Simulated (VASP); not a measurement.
Runs of VASP 6.6.1 on Yb. The structure is that of space group Im-3m (No. 229), or close to it. The cells are those of the table. This isn't the form of Yb at room conditions, which is fcc.

```tsv
task	cell	cutoff (eV)	gap on the mesh (eV)	pressure (GPa)	moment (μB)
single point	a = 3.018 Å, angles 109.5°, 1 atom	520	none	19.9	0.00
relaxation of cell and atoms	relaxed from a = 3.726 Å, angles 109.5°, 1 atom	600	none	0.0	0.00
single point	a = 3.163 Å, angles 109.5°, 1 atom	520	none	9.6	0.00
single point	a = 3.776 Å, angles 109.5°, 1 atom	520	none	(b)	0.00
single point	a = 2.920 Å, angles 109.5°, 1 atom	520	none	30.2	0.00
single point	a = 3.275 Å, angles 109.5°, 1 atom	520	none	3.8	0.00
single point	a = 3.456 Å, angles 109.5°, 1 atom	520	none	(a)	0.00
```

Alike in all rows: level PBEsol; potentials or basis VASP PAW PBE potentials, release 64 (Yb); spin collinear, ferromagnetic start; k mesh 9 × 9 × 9; smearing fermi-dirac 0.05 eV.

Fill in the values left out.

(a) -0.3; (b) -3.0.

Caveats: the PAW data sets were made with another functional, which shifts forces and pressure a little; spin-orbit coupling is left out, which moves the levels of the heavy elements; the cell stands under pressure (at least some runs); the cell stands under tension (at least some runs).

A k mesh can miss the band edges, and the runs leave out spin-orbit coupling on Yb.

A gap of «none» marks levels without a gap at the run's occupations.

Wall-clock times: PBEsol single point (6 runs), 50 s to 2.9 min each; PBEsol cell relaxation, 77 min. They ran on one MPI rank of AMD EPYC 7R13 (Zen 3) or Intel Xeon Platinum 8259CL (Skylake/Cascade Lake). Launch command: `mpirun -np 1 vasp_std > vasp.out`. Each time covers all that its run computed. The hosts were shared, so the times are rough.
